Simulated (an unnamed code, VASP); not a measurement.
One calculation of Mg3Te2O, two programs

```xyz
6
Lattice="5.2764 0.0000 0.0000 -2.6382 4.5695 0.0000 0.0000 0.0000 9.5696" Properties=species:S:1:pos:R:3 pbc="T T T"
Mg    0.0000    0.0000    1.8727
Mg    0.0000    0.0000    7.6969
Mg    0.0000    0.0000    4.7848
Te    0.0000    3.0463    0.0000
Te    2.6382    1.5232    0.0000
O     0.0000    0.0000    0.0000
```

Alike in both runs: functional PBE; k mesh 12 × 12 × 4; occupations gaussian, width 0.1 eV; no spin polarisation.

The unnamed code relaxed the structure, and its values are those at the end. VASP's run is a single point on that final structure, the one shown.

|  | VASP | unnamed code |
| --- | --- | --- |
| version | VASP 6.6.1 | unnamed code |
| potentials or method | VASP PAW PBE potentials, release 64 (Mg, Te, O) | scalar-relativistic, plane waves, PAW |
| plane-wave cutoff (eV) | 520 | 420 |
| valence electrons in the cell | 24 | 68 |

```tsv
	VASP	unnamed code	unnamed code less VASP
gap on the k mesh at the Fermi level (eV)	none	none	-
pressure (GPa)	0.0	0.0	+0.05
rms of the force components (eV/Å)	0.007	0.003	-0.0047
```

A gap of «none» marks a metal or a gap that the smearing closes. The functional is the same, so the differences come from potentials, cutoffs and numerics. VASP's potentials hold 24 valence electrons a cell and the unnamed code's 68, so a difference there can come from the potentials and not from the codes.

Spin-orbit coupling is off throughout.

Time and hardware:

- unnamed code: 289 s of wall time on 1 thread of an Intel Xeon at 2.5 GHz (Skylake/Cascade Lake), started by `dft run input.yaml --threads 1 --pin off --max-ram 2560MiB --backend cpu --events-out ev --progress --plain --runs-dir out`.

Each run was timed once on a host shared with other jobs, which can slow it. The unnamed code's time covers its whole relaxation, of 4 steps. The unnamed code was a development build. These times show the scale of the cost.
